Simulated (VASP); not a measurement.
Input of a VASP 6.6.1 run:

INCAR

```
PREC = Accurate ; ENCUT = 520
EDIFF = 1E-7 ; ISMEAR = 0
SIGMA = 0.1 ; LREAL = False
LASPH = True ; NELM = 80
ALGO = Normal ; ISIF = 2
LWAVE = False ; LCHARG = False
GGA = PS ; NBANDS = 45
```

Contents of KPOINTS:

```
regular mesh
0
Gamma
  12 12 6
```

Contents of POSCAR:

```
NaIrO3
1.0
    1.5056559504     -4.6741391159      0.0000000000
    1.5056559504      4.6741391159      0.0000000000
    0.0000000000      0.0000000000      7.0051722514
Na Ir O
2 2 6
Direct
    0.2507462304      0.7492537696      0.2500000000
    0.7492537696      0.2507462304      0.7500000000
    0.5000000000      0.5000000000      0.5000000000
    0.5000000000      0.5000000000      0.0000000000
    0.5772307202      0.4227692798      0.2500000000
    0.4227692798      0.5772307202      0.7500000000
    0.8756350246      0.1243649754      0.4405742273
    0.1243649754      0.8756350246      0.5594257727
    0.8756350246      0.1243649754      0.0594257727
    0.1243649754      0.8756350246      0.9405742273
```

Potentials or basis: VASP PAW PBE potentials, release 64 (Na_pv, Ir, O).

Launch:

```sh
$ cat potpaw_PBE.64/Na_pv/POTCAR potpaw_PBE.64/Ir/POTCAR potpaw_PBE.64/O/POTCAR > POTCAR
$ mpirun -np 1 vasp_std > vasp.out
```

Task: Predict the largest force.

Result: 0.271 eV/Å.

Task: Estimate the pressure.

Result: 19.3 GPa.

Stress tensor (GPa, compression positive):
```
19.78  0.00  0.00
 0.00 18.71  0.00
 0.00  0.00 19.37
```

Caveat: the cell stands under pressure; the PAW data sets were made with another functional, which shifts forces and pressure a little.

The PBEsol single point behind this (10 atoms in its input) needed 23 min on one MPI rank of Intel Xeon 6975P-C. The host was shared with other jobs.
